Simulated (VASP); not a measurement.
Here is a VASP 6.6.1 calculation.

Contents of INCAR:

```
PREC = Accurate
ENCUT = 500
EDIFF = 1E-6
ISMEAR = 0
SIGMA = 0.01
LREAL = False
LASPH = True
NELM = 120
ALGO = Normal
ISIF = 2
LWAVE = False
LCHARG = True
GGA = PE
IVDW = 12
LELF = True
LVHAR = True
NBANDS = 17
GGA_COMPAT = False
```

KPOINTS

```
regular mesh
0
Gamma
  10 10 10
```

POSCAR

```
SnTe
1.0
    0.0000000000      3.1543011816      3.1543011816
    3.1543011816      0.0000000000      3.1543011816
    3.1543011816      3.1543011816      0.0000000000
Sn Te
1 1
Direct
    0.0000000000      0.0000000000      0.0000000000
    0.5000000000      0.5000000000      0.5000000000
```

Potentials or basis: VASP PAW PBE potentials, release 64 (Sn_d, Te).

The run is started by

```console
$ cat potpaw_PBE.64/Sn_d/POTCAR potpaw_PBE.64/Te/POTCAR > POTCAR
$ mpirun -np 1 vasp_std > vasp.out
```

Problem. What does it give for the band gap on the k mesh?

Solution. 0.09 eV.

Problem. Estimate the dispersion energy per atom.

Solution. -0.400 eV.

Caveat: semilocal functionals underestimate gaps, and a narrow one can read as zero; spin-orbit coupling is left out, which moves the levels of the heavy elements. A k mesh can miss the band edges.

Run time: the PBE+D3(BJ) single point behind this (2 atoms in its input) took 52 s of wall time on one MPI rank of Intel Xeon 8481C. The host was shared, so the time is rough.
